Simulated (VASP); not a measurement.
A run of VASP 6.6.1:

Contents of INCAR:

```
SYSTEM = ZnIr
PREC = Accurate
ENCUT = 520
EDIFF = 1E-6
ISMEAR = 0
SIGMA = 0.1
LREAL = .False.
LASPH = .True.
NELM = 100
ALGO = Normal
ISIF = 2
LWAVE = .False.
LCHARG = .True.
GGA = PS
LELF = .True.
LVHAR = .True.
NBANDS = 18
```

The input KPOINTS:

```
regular mesh
0
Gamma
  18 18 10
  0 0 0
```

Contents of POSCAR:

```
ZnIr
1.0
    2.7577455098      0.0000000000      0.0000000000
   -1.3788727549      2.3882776686      0.0000000000
    0.0000000000      0.0000000000      4.1533927695
Zn Ir
1 1
Direct
    0.6666666667      0.3333333333      0.5000000000
    0.0000000000      0.0000000000      0.0000000000
```

Potentials or basis: VASP PAW PBE potentials, release 64 (Zn, Ir).

Launch:

```console
$ cat potpaw_PBE.64/Zn/POTCAR potpaw_PBE.64/Ir/POTCAR > POTCAR
$ mpirun -np 1 vasp_std > vasp.out
```

Hardware: 1 thread of Oxide Virtual Turin-like Processor, on a shared host.

Q: Estimate the wall time of this run.

A: Wall time 110 s on 1 thread of Oxide Virtual Turin-like Processor, on a shared host, peak memory 0.21 GiB. Counts: scf iterations 12, k points 222.
